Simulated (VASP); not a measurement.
Set up this calculation in VASP 6.6.1, as the native input.

```yaml
Task: single point
Functional: PBEsol
Potentials_or_basis: VASP PAW PBE potentials, release 64 (P)
Cutoff: 520 eV
k_mesh: 12 × 12 × 1
Occupations: fermi-dirac, width 0.02 eV
Spin: no spin polarisation
Dipole_correction: yes
Further_INCAR_settings: ALGO = Normal; EDIFF = 1e-06; NBANDS = 12
```

The structure of P lies in POSCAR:

```
P
1.0
    3.2365562827      0.0000000000      0.0000000000
   -1.6182781414      2.8029399616      0.0000000000
    0.0000000000      0.0000000000     26.1518814016
P
2
Direct
    0.3333333333      0.6666666667      0.3236952921
    0.6666666667      0.3333333333      0.3713193580
```

These files were run (other wordings do the same):

INCAR

```
SYSTEM = P
ALGO = Normal ; DIPOL = 0.5 0.5 0.348
EDIFF = 1E-6 ; ENCUT = 520
GGA = PS ; IDIPOL = 3
ISIF = 2 ; ISMEAR = -1
LASPH = .True. ; LCHARG = .False.
LDIPOL = .True. ; LREAL = .False.
LWAVE = .False. ; NBANDS = 12
NELM = 60 ; PREC = Accurate
SIGMA = 0.02
```

KPOINTS

```
k-points
0
Gamma
  12 12 1
  0 0 0
```

Potentials or basis: VASP PAW PBE potentials, release 64 (P).

Command:

```bash
$ cat potpaw_PBE.64/P/POTCAR > POTCAR
$ mpirun -np 1 vasp_std > vasp.out
```

It gave:

```yaml
Largest_force: 0.061 eV/Å
Band_gap_on_the_k_mesh: 1.89 eV (least direct gap 2.21 eV)
```

Caveat: the PAW data sets were made with another functional, which shifts forces and pressure a little.

Wall time 39 s on 1 thread of Intel(R) Xeon(R) 6975P-C (Granite Rapids) (shared host), peak memory 0.32 GiB.
